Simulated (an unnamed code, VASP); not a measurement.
# One calculation of Al, two programs

```xyz
1
Lattice="-1.5952 1.5952 1.5952 1.5952 -1.5952 1.5952 1.5952 1.5952 -1.5952" Properties=species:S:1:pos:R:3 pbc="T T T"
Al    0.0000    0.0000    0.0000
```

Alike in both runs: task single point; functional LDA; k mesh 14 × 14 × 14; occupations fermi-dirac, width 0.1 eV; non-collinear spin, spin-orbit coupling.

|  | VASP | unnamed code |
| --- | --- | --- |
| version | VASP 6.6.1 | unnamed code |
| potentials or method | VASP PAW LDA potentials, release 64 (Al), cutoff 520 eV | plane waves (420 eV) with PAW, fully relativistic with spin-orbit coupling |
| valence electrons in the cell | 3 | 3 |

```tsv
	VASP	unnamed code	unnamed code less VASP
net moment per atom (μB)	0.00	0.00	0.000
```

LDA's correlation is that of Perdew and Zunger in VASP and of Perdew and Wang (1992) in the unnamed code.

Time and hardware:

|  | VASP | unnamed code |
| --- | --- | --- |
| wall time | not given | 0.82 s |
| run on | 1 core | 2 threads |
| processor | Intel Xeon 6975P-C | Arm Neoverse V2 |
| launch command | `mpirun -np 1 vasp_ncl > vasp.out` | not recorded |

Each time is that of a single run on a shared host, so it is rough. A run may also have computed things that aren't shown. The unnamed code was a development build.
